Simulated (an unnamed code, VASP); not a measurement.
**Li2S in VASP and in the unnamed code**

```
CELL_PARAMETERS angstrom
0.00000 2.78643 2.78643
2.78643 0.00000 2.78643
2.78643 2.78643 0.00000
ATOMIC_POSITIONS crystal
S 0.00000 0.00000 0.00000
Li 0.75000 0.75000 0.75000
Li 0.25000 0.25000 0.25000
```

Change from the starting cell: volume scaled by 0.94.

Alike in both runs: task single point; functional PBEsol; k mesh 8 × 8 × 8; occupations fermi-dirac, width 0.05 eV; no spin polarisation.

|  | VASP | unnamed code |
| --- | --- | --- |
| version | VASP 6.6.1 | unnamed code |
| potentials or method | VASP PAW PBE potentials, release 64 (S, Li_sv), cutoff 750 eV | all-electron LAPW, scalar-relativistic |

|  | VASP | unnamed code | unnamed code less VASP |
| --- | --- | --- | --- |
| gap on the k mesh at the Fermi level (eV) | 3.17 | 3.17 | +0.001 |
| least direct gap on the mesh (eV) | 4.44 | 4.44 | -0.002 |
| pressure (GPa) | 2.0 | 2.0 | +0.01 |

VASP's potentials were made for PBE, not for PBEsol. The unnamed code ran all-electron here, and VASP with PAW potentials.

How long it took:

- unnamed code: 2.8 s of wall time on 2 threads of an Arm Neoverse N1, started by `dft run input.yaml --threads 2 --pin off --max-ram 8192MiB --backend cpu --events-out ev --progress --plain --runs-dir out`.

Each run was timed once on a shared host, so it is rough. A time includes anything else that the run computed. The unnamed code was a development build. These times show the scale of the cost.
